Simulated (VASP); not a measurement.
Set up this calculation in VASP 6.6.1, as the native input.

```
Task                   : single point
Functional             : r2SCAN
Potentials or basis    : VASP PAW PBE potentials, release 64 (Au)
Cutoff                 : 550 eV
k mesh                 : 20 × 20 × 20
Occupations            : fermi-dirac, width 0.15 eV
Spin                   : no spin polarisation
Dipole correction      : no
Further INCAR settings : ALGO = Normal; EDIFF = 1e-06; NBANDS = 12
```

Crystal: Au.

```
CELL_PARAMETERS angstrom
-1.57441 1.57441 1.57441
1.57441 -1.57441 1.57441
1.57441 1.57441 -1.57441
ATOMIC_POSITIONS crystal
Au 0.00000 0.00000 0.00000
```

This isn't the form of Au at room conditions, which is fcc.

One way to write it, as run:

POSCAR

```
Au
1.0
   -1.5744055500      1.5744055500      1.5744055500
    1.5744055500     -1.5744055500      1.5744055500
    1.5744055500      1.5744055500     -1.5744055500
Au
1
Direct
    0.0000000000      0.0000000000      0.0000000000
```

INCAR.step1

```
PREC = Accurate
ENCUT = 550
ISMEAR = -1
SIGMA = 0.15
LREAL = False
LASPH = True
NELM = 120
NBANDS = 12
GGA = PE
ALGO = Normal
EDIFF = 1E-5
LWAVE = True
LCHARG = False
GGA_COMPAT = False
```

INCAR.step2

```
PREC = Accurate
ENCUT = 550
EDIFF = 1E-6
ISMEAR = -1
SIGMA = 0.15
LREAL = False
LASPH = True
NELM = 120
ALGO = Normal
ISIF = 2
LWAVE = False
LCHARG = False
METAGGA = R2SCAN
LMIXTAU = True
NBANDS = 12
ISTART = 1
GGA_COMPAT = False
```

KPOINTS

```
Automatic mesh
0
Gamma
  20 20 20
```

Potentials or basis: VASP PAW PBE potentials, release 64 (Au).

Launch:

```console
$ cat potpaw_PBE.64/Au/POTCAR > POTCAR
$ cp INCAR.step1 INCAR
$ mpirun -np 1 vasp_std > vasp.out
$ cp INCAR.step2 INCAR
$ mpirun -np 1 vasp_std > vasp.out
```

It gave:

```
Pressure               : 26.5 GPa
Band gap on the k mesh : zero (an odd number of electrons rules out a gap without spin polarisation)
```

Caveat: the cell stands under pressure; the PAW data sets were made with another functional, which shifts forces and pressure a little; spin-orbit coupling is left out, which moves the levels of the heavy elements.

It took 89 s on 1 thread of Intel Xeon 8481C, on a shared host, peak memory 0.19 GiB.
